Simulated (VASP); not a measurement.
# SiO2 (P1) in VASP: further runs, part 2 of 2

VASP 6.6.1. The steps go on from the part before.

## Step 4: Single point, PBE

The input, INCAR:

```
SYSTEM = SiO2
PREC     = Accurate       ! precision mode
ENCUT    = 520            ! plane-wave cutoff, eV
EDIFF    = 1E-6           ! SCF threshold, eV
ISMEAR   = -1             ! smearing method
SIGMA    = 0.3705         ! smearing width, eV
LREAL    = .False.        ! projectors in reciprocal space
LASPH    = .True.         ! aspherical terms in the spheres
NELM     = 120            ! most SCF steps
ALGO     = Normal         ! electronic algorithm
ISIF     = 2              ! what is computed and relaxed
LWAVE    = .False.        ! write WAVECAR
LCHARG   = .False.        ! write CHGCAR
GGA      = PE             ! functional
NBANDS   = 82             ! bands
GGA_COMPAT= .False.
```

The input, KPOINTS:

```
Automatic mesh
0
Gamma
  2 2 2
  0.5 0.5 0.5
```

The input, POSCAR:

```
SiO2
1.0
    5.2202621087     -5.2202621087      0.0000000000
   -5.2202621087     -5.2202621087      0.0000000000
    0.0000000000      0.0000000000     -7.6628554856
Si O
8 16
Direct
   -0.0416259750      0.3812209921      0.4626850926
    0.4361920824      0.3594214162      0.0066334280
    0.4737241059     -0.1283385750      0.5349419688
   -0.0318466768     -0.1444450459     -0.0388895498
    0.6847241433      0.1021836622      0.2745299065
    0.1973900886      0.1597350828      0.7261719878
    0.2445212469      0.6378652893      0.2250719726
    0.7503145280      0.5752428590      0.7318115304
    0.7721135292     -0.0161359714      0.1062560819
    0.3892090009     -0.0063646229      0.6949663882
    0.3942546288      0.5858716356      0.1111854454
    0.8767835608      0.4106590733      0.6621082715
    0.8061725470      0.2528708277      0.3492241247
    0.2782817165      0.3082093325      0.8535396514
    0.3292905537      0.8074862741      0.4128283518
    0.8827314422      0.7334573284      0.8087742241
    0.5017080456      0.2370818695      0.1767902321
    0.1443811602      0.2734675904      0.5671161368
    0.1299264263      0.7814916023      0.0879326253
    0.6348923543      0.7283474318      0.6190606111
    0.5504360586      0.0115899353      0.3936579524
    0.0560560933     -0.0167153484      0.8062168224
   -0.0016580585      0.5490608403      0.2952489453
    0.5718732006      0.4871669175      0.8504154897
```

The run is started by

```
$ cat potpaw_PBE.64/Si/POTCAR potpaw_PBE.64/O/POTCAR > POTCAR
$ mpirun -np 1 vasp_std > vasp.out
```

Wall time 4.6 min (1 thread of Oxide Virtual Turin-like, shared host); peak memory 0.45 GiB.

The run converged. Its results:

```
Free energy            : -176.2568 eV
Pressure               : -5.6 GPa
Largest force          : 12.499 eV/Å
Band gap on the k mesh : 2.92 eV (least direct gap 2.93 eV)
```

Forces on the atoms (eV/Å):
```
Si    1.164   0.081   1.545
Si   -0.429  -3.981   1.522
Si    2.029  -2.783  -4.887
Si   -1.877  -1.405  -1.024
Si   -0.199   0.305   6.951
Si    6.888   3.880  -2.300
Si  -10.895   1.323  -5.982
Si   -4.085   1.854  -2.025
O     1.850  -0.747   0.312
O    -2.564  -0.176  -0.114
O     7.758   0.497   4.018
O    -1.561  -0.117   1.400
O     0.622  -4.867  -2.702
O     0.250  -1.545  -3.866
O     0.014   9.165   5.752
O     1.376   1.835  -1.960
O    -0.567  -0.684   2.541
O    -2.817   0.418   5.233
O    -0.484   0.500  -0.386
O    -1.181   0.881   2.034
O     0.968   0.057  -2.370
O    -1.927  -3.969   0.030
O     3.729  -0.736  -2.670
O     1.938   0.212  -1.050
```

Stress tensor (GPa, compression positive):
```
-9.34 -1.31  2.31
-1.31 -1.21  1.37
 2.31  1.37 -6.35
```

Levels at points of the mesh, in eV from the valence-band top:
```
           k point  band 60  band 61  band 62  band 63  band 64  band 65  band 66  band 67  band 68  band 69
(0.25, 0.25, 0.25)    -0.72    -0.59    -0.51    -0.37    -0.03     2.92     4.36     4.79     5.01     5.74
```

Caveat: the stress differs along the axes, from -9 to -1 GPa; the atoms stand as in a frame of molecular dynamics; so wide a smearing shifts energies and pressures; a shifted mesh leaves out Γ, where band edges can lie; forces of over 1 eV/Å act on the atoms, so gaps and moduli don't describe the material at rest. A k mesh can miss the band edges.

## Step 5: Single point, PBE

The input, INCAR:

```
SYSTEM = SiO2
PREC = Accurate ; ENCUT = 520
EDIFF = 1E-6 ; ISMEAR = -1
SIGMA = 0.1293 ; LREAL = .False.
LASPH = .True. ; NELM = 120
ALGO = Normal ; ISIF = 2
LWAVE = .False. ; LCHARG = .True.
GGA = PE ; LELF = .True.
LVHAR = .True. ; NBANDS = 82
GGA_COMPAT = .False.
```

KPOINTS is that of step 4.

The input, POSCAR:

```
SiO2
1.0
    5.0928874854     -5.0928874854      0.0000000000
   -5.0928874854     -5.0928874854      0.0000000000
    0.0000000000      0.0000000000     -7.4758814772
Si O
8 16
Direct
   -0.0343423059      0.4321038912      0.4911573319
    0.4835884372      0.4886319415      0.0051424036
    0.4677339735     -0.0281132266      0.4905104517
    0.0049525932     -0.0707698729     -0.0514998801
    0.7378349729      0.1924889373      0.2044088051
    0.2637411496      0.2243503324      0.7502165487
    0.2311838821      0.7173092888      0.2704304511
    0.7101888684      0.6918161868      0.7172716711
    0.8434132920      0.0766861630      0.0503322586
    0.4019873806      0.1380879711      0.6169094593
    0.3928994123      0.6475820464      0.1468941159
    0.7994703421      0.5242048853      0.6079337953
    0.8343907090      0.3434281643      0.3282731284
    0.3227753420      0.3503357388      0.9156128305
    0.2895773771      0.8584654604      0.4129678901
    0.8918367062      0.7726921145      0.8136537502
    0.6557553077      0.3685567383      0.0871792847
    0.1297282734      0.3511765192      0.6306476386
    0.0777452872      0.8319734163      0.1440231501
    0.6149676405      0.8097818795      0.5572141576
    0.6053937003      0.0685071094      0.3405354951
    0.1436042917      0.0287867149      0.8073466679
    0.0648746906      0.5993131615      0.3668368751
    0.5686568785      0.6214139835      0.8510859916
```

The run is started by

```
$ cat potpaw_PBE.64/Si/POTCAR potpaw_PBE.64/O/POTCAR > POTCAR
$ mpirun -np 1 vasp_std > vasp.out
```

It took 6.3 min on 1 thread of Oxide Virtual Turin-like, shared host; peak memory 0.39 GiB.

The run converged. Its results:

| Property | Result |
| --- | --- |
| Free energy | -185.3133 eV |
| Pressure | 0.8 GPa |
| Largest force | 5.714 eV/Å |
| Band gap on the k mesh | 5.12 eV (least direct gap 5.15 eV) |

Forces on the atoms (eV/Å):
```
Si  -1.469 -1.398  0.971
Si   0.139 -0.413 -0.633
Si   2.494 -0.878  1.543
Si  -0.849  2.555 -2.269
Si  -0.521  0.683  0.127
Si  -2.111  3.400 -1.164
Si  -3.315  4.266  1.861
Si   1.551 -2.699  2.918
O    1.756 -0.057  1.067
O    2.587 -1.427  1.026
O    3.140  0.646  1.410
O    1.824  0.748  0.378
O    2.950 -1.742 -2.941
O    0.313 -1.283 -1.255
O   -0.708 -3.723 -2.820
O   -0.803 -3.003 -2.218
O   -2.260  1.844  1.382
O   -1.995  1.000  1.776
O   -0.527 -1.089  3.241
O   -1.777 -0.230 -0.875
O   -0.638 -0.020  1.332
O   -0.491 -1.245 -0.983
O    2.184  0.774 -1.122
O   -1.474  3.290 -2.751
```

Stress tensor (GPa, compression positive):
```
 0.52 -0.07  1.58
-0.07  1.02  0.53
 1.58  0.53  0.89
```

Levels at points of the mesh, in eV from the valence-band top:
| k point | band 62 | band 63 | band 64 | band 65 | band 66 | band 67 |
| --- | --- | --- | --- | --- | --- | --- |
| (0.25, 0.25, 0.25) | -0.46 | -0.22 | -0.10 | 5.18 | 6.24 | 6.51 |

Caveat: the atoms stand as in a frame of molecular dynamics; a shifted mesh leaves out Γ, where band edges can lie; forces of over 1 eV/Å act on the atoms, so gaps and moduli don't describe the material at rest.

## Step 6: The runs side by side

```tsv
cell	smearing	gap on the mesh (eV)	pressure (GPa)	largest force (eV/Å)
a = 7.383, b = 7.383, c = 7.663 Å, 24 atoms, atomic positions A	fermi-dirac 0.3705 eV	2.56	-7.1	8.07
a = 7.383, b = 7.383, c = 7.663 Å, 24 atoms, atomic positions B	fermi-dirac 0.3705 eV	2.93	-3.5	14.18
a = 7.383, b = 7.383, c = 7.663 Å, 24 atoms, atomic positions C	fermi-dirac 0.3705 eV	2.92	-5.6	12.50
a = 7.202, b = 7.202, c = 7.476 Å, 24 atoms, atomic positions D	fermi-dirac 0.1293 eV	5.12	0.8	5.71
```

Alike in all rows: task single point; level PBE; potentials or basis VASP PAW PBE potentials, release 64 (Si, O); no spin polarisation; k mesh 2 × 2 × 2, shifted; cutoff (eV) 520.

Caveats: the atoms stand as in a frame of molecular dynamics; a shifted mesh leaves out Γ, where band edges can lie; forces of over 1 eV/Å act on the atoms, so gaps and moduli don't describe the material at rest; so wide a smearing shifts energies and pressures (at least some runs); the cell stands under tension (at least some runs); the stress differs along the axes, from -5 to 0 GPa (at least some runs); the stress differs along the axes, from -9 to -1 GPa (at least some runs).

Total energies depend on the potentials used, so only differences within one code and one set of settings carry meaning.
